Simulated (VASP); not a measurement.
# Bi (Im-3m) in VASP: notebook

Bi is run at these levels: LDA; tasks: single point.

Program: VASP 6.6.1. These are calculated values, not measurements. Logs are shortened: lines on timing, memory, paths and dates and some standing lists are left out, and cuts for length are marked.

### 1 The cell of the first run

Symmetry: Im-3m, No. 229, cubic system. The conventional cell has a = 3.963 Å, b = 3.963 Å, c = 3.963 Å, α = 90.00°, β = 90.00°, γ = 90.00°. Within 4.5 Å of Bi (site symmetry m-3m) lie 14 Bi at 3.43 to 3.96 Å.

This isn't the form of Bi at room conditions, which is rhombohedral.

### 2 Single point, LDA

The input, INCAR:

```
SYSTEM = Bi
ALGO = Normal ; EDIFF = 1E-6
ENCUT = 500 ; GGA = CA
GGA_COMPAT = .False. ; ISIF = 2
ISMEAR = 0 ; LASPH = .True.
LCHARG = .False. ; LREAL = .False.
LWAVE = .False. ; NBANDS = 14
NELM = 120 ; PREC = Accurate
SIGMA = 0.1
```

The input, KPOINTS:

```
k-points
0
Gamma
  6 6 6
  0 0 0
```

The input, POSCAR:

```
Bi
1.0
   -1.9814305318      1.9814305318      1.9814305318
    1.9814305318     -1.9814305318      1.9814305318
    1.9814305318      1.9814305318     -1.9814305318
Bi
1
Direct
    0.0000000000      0.0000000000      0.0000000000
```

Potentials or basis: VASP PAW LDA potentials, release 64 (Bi_d).

The run is started by

```console
$ cat potpaw_LDA.64/Bi_d/POTCAR > POTCAR
$ mpirun -np 1 vasp_std > vasp.out
```

OUTCAR:

```text
SYSTEM = Bi
   EDIFF = 1E-6
   ENCUT = 500
   GGA = CA
   ISIF = 2
   ISMEAR = 0
   LASPH = .True.
   LREAL = .False.
   NELM = 120
   PREC = Accurate

 ion  position               nearest neighbor table
   1  0.000  0.000  0.000-

  LATTYP: Found a body centered cubic cell.
 ALAT       =     3.9628610636

  Lattice vectors:

 A1 = (  -1.9814305318,   1.9814305318,   1.9814305318)
 A2 = (   1.9814305318,  -1.9814305318,   1.9814305318)
 A3 = (   1.9814305318,   1.9814305318,  -1.9814305318)

Analysis of symmetry for initial positions (statically):
=====================================================================
 Subroutine PRICEL returns:
 Original cell was already a primitive cell.

 Routine SETGRP: Setting up the symmetry group for a
 body centered cubic supercell.

 Subroutine GETGRP returns: Found 48 space group operations
 (whereof 48 operations were pure point group operations)
 out of a pool of 48 trial point group operations.

The static configuration has the point symmetry O_h .

Analysis of symmetry for dynamics (positions and initial velocities):
=====================================================================
 Subroutine PRICEL returns:
 Original cell was already a primitive cell.

 Routine SETGRP: Setting up the symmetry group for a
 body centered cubic supercell.

 Subroutine GETGRP returns: Found 48 space group operations
 (whereof 48 operations were pure point group operations)
 out of a pool of 48 trial point group operations.

The dynamic configuration has the point symmetry O_h .

 Subroutine INISYM returns: Found 48 space group operations
 (whereof 48 operations are pure point group operations),
 and found     1 'primitive' translations

----------------------------------------------------------------------------------------

                                     Primitive cell

  volume of cell :      31.1169

  direct lattice vectors                    reciprocal lattice vectors
    -1.981430532  1.981430532  1.981430532     0.000000000  0.252342937  0.252342937
     1.981430532 -1.981430532  1.981430532     0.252342937  0.000000000  0.252342937
     1.981430532  1.981430532 -1.981430532     0.252342937  0.252342937  0.000000000

  length of vectors
     3.431938353  3.431938353  3.431938353     0.356866804  0.356866804  0.356866804

[... 75 lines left out ...]
   ISIF   =      2    stress and relaxation
   ISYM   =      2    0-nonsym 1-usesym 2-fastsym
   POTIM  = 0.5000    time-step for ionic-motion
   TEBEG  =    0.0;   TEEND  =   0.0 temperature during run
   PSTRESS=    0.0 pullay stress
   NELECT =      15.0000    total number of electrons
   NUPDOWN=      -1.0000    fix difference up-down
   EMIN   =  10.00;   EMAX   =-10.00  energy-range for DOS
   EFERMI =   0.00;   METHOD = LEGACY
   ISMEAR =     0;   SIGMA  =   0.10  broadening in eV -4-tet -1-fermi 0-gaus
   EFERMI_NEDOS =   21; number of points for ismear=-14 and -15
   IALGO  =     38    algorithm
   IMIX   =      4    mixing-type and parameters
     AMIX     =   0.40;   BMIX     =  1.00
     AMIX_MAG =   1.60;   BMIX_MAG =  1.00
  volume/ion in A,a.u.               =      31.12       209.99
  Fermi-wavevector in a.u.,A,eV,Ry     =   1.283630  2.425708 22.418388  1.647705
  Thomas-Fermi vector in A             =   2.415871
   LORBIT       =      0    0 simple, 1 ext, 2 COOP (PROOUT), +10 PAW based schemes
   GGA     = CA    functional components
   LHFCALC =     F    Hartree Fock is set to
   AEXX    =    0.0000 exact exchange contribution
   IVDW    =     0    specifies the selected vdW correction
   LEPSILON=     F    determine dielectric tensor
   LRPA    =     F    only Hartree local field effects (RPA)
 non-spin polarized calculation
 Gauss-broadening in eV      SIGMA  =   0.10
  energy-cutoff  :      500.00
  volume of cell :       31.12
 maximum number of plane-waves:       798
 NGX is ok and might be reduce to    28

 number of electron      14.9999994 magnetization

 Free energy of the ion-electron system (eV)
  ---------------------------------------------------
  ext. energy  EPLUGINS =         0.00000000
  ---------------------------------------------------
  free energy    TOTEN  =        -4.43197757 eV

  energy without entropy =       -4.41954849  energy(sigma->0) =       -4.42576303

 E-fermi :   7.3518     XC(G=0): -10.5298

 val. band max:        7.3168511226   @ k =   0.3333   0.1667   0.1667
 cond. band min:       7.8035566253   @ k =   0.1667   0.1667   0.1667
 fundamental gap:      0.4867055027
 Fermi energy:         7.3517829553

 k-point     1 :       0.0000    0.0000    0.0000
  band No.  band energies     occupation
      1     -15.2917      2.00000
      2     -15.2917      2.00000
      3     -15.2917      2.00000
      4     -15.1608      2.00000
      5     -15.1608      2.00000
      6      -5.8564      2.00000
      7      12.7234      0.00000
      8      12.7234      0.00000
      9      12.7234      0.00000
     10      16.9046      0.00000
     11      18.1966      0.00000
     12      18.1966      0.00000
     13      18.1966      0.00000
     14      19.3929      0.00000
[... 241 lines left out ...]
      1     -15.3018      2.00000
      2     -15.3018      2.00000
      3     -15.0972      2.00000
      4     -15.0972      2.00000
      5     -15.0972      2.00000
      6      -0.7212      2.00000
      7       5.8568      2.00000
      8       5.8568      2.00000
      9       5.8568      2.00000
     10      11.2750      0.00000
     11      11.2750      0.00000
     12      23.0091      0.00000
     13      25.2892      0.00000
     14      25.2892      0.00000

------------------------ aborting loop because EDIFF is reached ----------------------------------------

  FORCE on cell =-STRESS in cart. coord.  units (eV):
  Direction    XX          YY          ZZ          XY          YZ          ZX
  --------------------------------------------------------------------------------------
  -------------------------------------------------------------------------------------
  Total       -0.5759908     -0.5759908     -0.5759908     -0.0000000     -0.0000000      0.0000000
  in kB      -29.6571633    -29.6571633    -29.6571633     -0.0000000     -0.0000000      0.0000000
  external PRESSURE =     -29.6571633 kB  Pullay stress =       0.0000000 kB

 VOLUME and BASIS-vectors are now :
 -----------------------------------------------------------------------------
  energy-cutoff  :      500.00
  volume of cell :       31.12
      direct lattice vectors                 reciprocal lattice vectors
    -1.981430532  1.981430532  1.981430532     0.000000000  0.252342937  0.252342937
     1.981430532 -1.981430532  1.981430532     0.252342937  0.000000000  0.252342937
     1.981430532  1.981430532 -1.981430532     0.252342937  0.252342937  0.000000000

 POSITION                                       TOTAL-FORCE (eV/Angst)
 -----------------------------------------------------------------------------------
      0.00000      0.00000      0.00000         0.000000      0.000000     -0.000000
 -----------------------------------------------------------------------------------
    total drift:                               -0.000000     -0.000000     -0.000000

  FREE ENERGIE OF THE ION-ELECTRON SYSTEM (eV)
  ---------------------------------------------------
  free  energy   TOTEN  =        -4.4319775694 eV

  energy  without entropy=       -4.4195484863  energy(sigma->0) =       -4.42576303
```

Wall time 5 s (1 thread of Intel Xeon 8481C, shared host); peak memory 0.14 GiB.

What came out:

```
Free energy            : -4.4320 eV
Pressure               : -3.0 GPa
Band gap on the k mesh : zero (an odd number of electrons rules out a gap without spin polarisation)
```

Levels at points of the mesh, in eV from the Fermi level:
```tsv
k point	band 4	band 5	band 6	band 7	band 8	band 9	band 10	band 11
(0.00, 0.00, 0.00)	-22.51	-22.51	-13.21	5.37	5.37	5.37	9.55	10.84
(0.50, 0.00, 0.00)	-22.52	-22.43	-10.17	-4.74	1.86	3.74	6.36	7.95
(0.50, 0.50, 0.50)	-22.45	-22.45	-8.07	-1.49	-1.49	-1.49	3.92	3.92
```

Caveat: the k points lie up to 0.37 Å⁻¹ apart, too coarse for converged energies and pressures of a metal; spin-orbit coupling is left out, which moves the levels of the heavy elements.

### 3 Single point, LDA

This run uses another cell than the first one, of 21.50 Å³/atom.

The input, INCAR:

```
SYSTEM = Bi
ALGO = Normal
EDIFF = 1E-6
ENCUT = 500
GGA_COMPAT = .FALSE.
ISIF = 2
ISMEAR = 0
LASPH = .TRUE.
LCHARG = .TRUE.
LELF = .TRUE.
LREAL = .FALSE.
LVHAR = .TRUE.
LWAVE = .FALSE.
NBANDS = 14
NELM = 120
PREC = Accurate
SIGMA = 0.1
```

The input, KPOINTS:

```
k-points
0
G
  16 16 16
  0 0 0
```

The input, POSCAR:

```
Bi
1.0
   -1.7517646063      1.7517646063      1.7517646063
    1.7517646063     -1.7517646063      1.7517646063
    1.7517646063      1.7517646063     -1.7517646063
Bi
1
Direct
    0.0000000000      0.0000000000      0.0000000000
```

Potentials or basis: VASP PAW LDA potentials, release 64 (Bi_d).

The run is started by

```console
$ cat potpaw_LDA.64/Bi_d/POTCAR > POTCAR
$ mpirun -np 1 vasp_std > vasp.out
```

OUTCAR:

```text
SYSTEM = Bi
   EDIFF = 1E-6
   ENCUT = 500
   ISIF = 2
   ISMEAR = 0
   LASPH = .TRUE.
   LREAL = .FALSE.
   NELM = 120
   PREC = Accurate

 ion  position               nearest neighbor table
   1  0.000  0.000  0.000-

  LATTYP: Found a body centered cubic cell.
 ALAT       =     3.5035292126

  Lattice vectors:

 A1 = (  -1.7517646063,   1.7517646063,   1.7517646063)
 A2 = (   1.7517646063,  -1.7517646063,   1.7517646063)
 A3 = (   1.7517646063,   1.7517646063,  -1.7517646063)

Analysis of symmetry for initial positions (statically):
=====================================================================
 Subroutine PRICEL returns:
 Original cell was already a primitive cell.

 Routine SETGRP: Setting up the symmetry group for a
 body centered cubic supercell.

 Subroutine GETGRP returns: Found 48 space group operations
 (whereof 48 operations were pure point group operations)
 out of a pool of 48 trial point group operations.

The static configuration has the point symmetry O_h .

Analysis of symmetry for dynamics (positions and initial velocities):
=====================================================================
 Subroutine PRICEL returns:
 Original cell was already a primitive cell.

 Routine SETGRP: Setting up the symmetry group for a
 body centered cubic supercell.

 Subroutine GETGRP returns: Found 48 space group operations
 (whereof 48 operations were pure point group operations)
 out of a pool of 48 trial point group operations.

The dynamic configuration has the point symmetry O_h .

 Subroutine INISYM returns: Found 48 space group operations
 (whereof 48 operations are pure point group operations),
 and found     1 'primitive' translations

----------------------------------------------------------------------------------------
[... 116 lines left out ...]
   GGA     = CA    functional components
   LHFCALC =     F    Hartree Fock is set to
   AEXX    =    0.0000 exact exchange contribution
   IVDW    =     0    specifies the selected vdW correction
   LEPSILON=     F    determine dielectric tensor
   LRPA    =     F    only Hartree local field effects (RPA)
 non-spin polarized calculation
 Gauss-broadening in eV      SIGMA  =   0.10
  energy-cutoff  :      500.00
  volume of cell :       21.50
 maximum number of plane-waves:       564
 NGX is ok and might be reduce to    24

 number of electron      15.0000001 magnetization

 Free energy of the ion-electron system (eV)
  ---------------------------------------------------
  ext. energy  EPLUGINS =         0.00000000
  ---------------------------------------------------
  free energy    TOTEN  =        -3.70748492 eV

  energy without entropy =       -3.70471552  energy(sigma->0) =       -3.70610022

 E-fermi :  13.2025     XC(G=0): -12.4087

 val. band max:       13.1692209232   @ k =   0.5000   0.5000   0.3125
 cond. band min:      13.2494391470   @ k =  -0.4375   0.5000   0.3125
 fundamental gap:      0.0802182238
 Fermi energy:        13.2024580285

 k-point     1 :       0.0000    0.0000    0.0000
  band No.  band energies     occupation
      1     -10.3472      2.00000
      2     -10.3472      2.00000
      3     -10.3472      2.00000
      4      -9.9382      2.00000
      5      -9.9382      2.00000
      6      -3.6031      2.00000
      7      21.5397      0.00000
      8      21.5397      0.00000
      9      21.5397      0.00000
     10      23.4930      0.00000
     11      23.4930      0.00000
     12      23.4930      0.00000
     13      27.8614      0.00000
     14      27.8614      0.00000
[... 377 lines left out ...]
      1     -10.4164      2.00000
      2     -10.2634      2.00000
      3     -10.0032      2.00000
      4      -9.9796      2.00000
      5      -9.8456      2.00000
      6       0.3185      2.00000
      7       9.5592      2.00000
      8      12.8014      2.00000
      9      17.0685      0.00000
     10      23.1261      0.00000
     11      24.2319      0.00000
     12      27.0444      0.00000
     13      29.3739      0.00000
     14      29.8684      0.00000

 [... further k-points ...]

------------------------ aborting loop because EDIFF is reached ----------------------------------------

  FORCE on cell =-STRESS in cart. coord.  units (eV):
  Direction    XX          YY          ZZ          XY          YZ          ZX
  --------------------------------------------------------------------------------------
  -------------------------------------------------------------------------------------
  Total        5.5295262      5.5295262      5.5295262      0.0000000      0.0000000     -0.0000000
  in kB      412.0133348    412.0133348    412.0133348      0.0000000      0.0000000     -0.0000000
  external PRESSURE =     412.0133348 kB  Pullay stress =       0.0000000 kB

 VOLUME and BASIS-vectors are now :
 -----------------------------------------------------------------------------
  energy-cutoff  :      500.00
  volume of cell :       21.50
      direct lattice vectors                 reciprocal lattice vectors
    -1.751764606  1.751764606  1.751764606     0.000000000  0.285426477  0.285426477
     1.751764606 -1.751764606  1.751764606     0.285426477  0.000000000  0.285426477
     1.751764606  1.751764606 -1.751764606     0.285426477  0.285426477  0.000000000

 POSITION                                       TOTAL-FORCE (eV/Angst)
 -----------------------------------------------------------------------------------
      0.00000      0.00000      0.00000         0.000000      0.000000     -0.000000
 -----------------------------------------------------------------------------------
    total drift:                               -0.000000      0.000000      0.000000

  FREE ENERGIE OF THE ION-ELECTRON SYSTEM (eV)
  ---------------------------------------------------
  free  energy   TOTEN  =        -3.7074849174 eV

  energy  without entropy=       -3.7047155192  energy(sigma->0) =       -3.70610022
```

stdout:

```text
POSCAR found type information on POSCAR Bi
 POSCAR found :  1 types and       1 ions
 scaLAPACK will be used
 LDA part: xc-table for (Slater(with rela. corr.)+CA(PZ))
 , standard interpolation
 POSCAR, INCAR and KPOINTS ok, starting setup
 FFT: planning ... GRIDC
 FFT: planning ... GRID_SOFT
 FFT: planning ... GRID
 WAVECAR not read
 entering main loop
```

Run time: 22 s. Hardware: 1 thread of Intel Xeon 8481C, shared host; peak memory 0.15 GiB.

Results:

```
Free energy            : -3.7075 eV
Pressure               : 41.2 GPa
Band gap on the k mesh : zero (an odd number of electrons rules out a gap without spin polarisation)
```

Levels at points of the mesh, in eV from the Fermi level:
```
           k point  band 5  band 6  band 7  band 8  band 9  band 10  band 11  band 12
(0.00, 0.00, 0.00)  -23.14  -16.81    8.34    8.34    8.34    10.29    10.29    10.29
(0.50, 0.00, 0.00)  -22.88  -11.12   -7.61    2.33    4.21     7.83     8.90    14.74
(0.50, 0.50, 0.50)  -22.95   -6.84   -2.81   -2.81   -2.81     3.38     3.38    16.17
```

Caveat: the cell stands under pressure; spin-orbit coupling is left out, which moves the levels of the heavy elements.

The gap in the log of VASP goes by the Fermi energy; the results here count the filled bands.